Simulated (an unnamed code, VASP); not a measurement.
**NiF: VASP beside the unnamed code**

```
CELL_PARAMETERS angstrom
3.48368 0.00000 0.00000
0.00000 3.48368 0.00000
0.00000 0.00000 4.15349
ATOMIC_POSITIONS crystal
Ni 0.00000 0.50000 0.99549
Ni 0.50000 0.00000 0.99549
F 0.50000 0.50000 0.32044
F 0.00000 0.00000 0.68858
```

Alike in both runs: functional PBE; k mesh 14 × 14 × 12; occupations gaussian, width 0.1 eV; collinear spin.

The unnamed code relaxed the structure, and its values are those at the end. VASP's run is a single point on that final structure, the one shown.

|  | VASP | unnamed code |
| --- | --- | --- |
| version | VASP 6.6.1 | unnamed code |
| potentials or method | VASP PAW PBE potentials, release 64 (Ni, F) | scalar-relativistic, plane waves, PAW |
| plane-wave cutoff (eV) | 600 | 420 |
| valence electrons in the cell | 34 | 50 |

|  | VASP | unnamed code | unnamed code less VASP |
| --- | --- | --- | --- |
| gap on the k mesh at the Fermi level (eV) | none | none | - |
| pressure (GPa) | -0.2 | 0.0 | +0.22 |
| net moment per atom (μB) | 0.56 | 0.57 | +0.003 |
| size of the moment on the site where the two differ most (μB) | 1.09 | 1.09 | +0.006 |

Site moments also hang on the region over which each program counts them. A gap of «none» marks a metal or a gap that the smearing closes. VASP's potentials hold 34 valence electrons a cell and the unnamed code's 50, so a difference there can come from the potentials and not from the codes.

How long it took:

|  | VASP | unnamed code |
| --- | --- | --- |
| wall time | not given | 27 min |
| run on | 4 cores (one MPI rank each) | 1 thread |
| processor | Intel Xeon Platinum 8559C (Emerald Rapids) | Intel Xeon at 2.7 GHz |
| launch command | `mpirun -np 4 vasp_std > vasp.out` | `dft run input.yaml --threads 1 --pin off --max-ram 2560MiB --backend cpu --events-out ev --progress --plain --runs-dir out` |

Each run was timed once on a host shared with other jobs, which can slow it. The unnamed code's time covers its whole relaxation, of 16 steps. The unnamed code was a development build. These times show the scale of the cost.
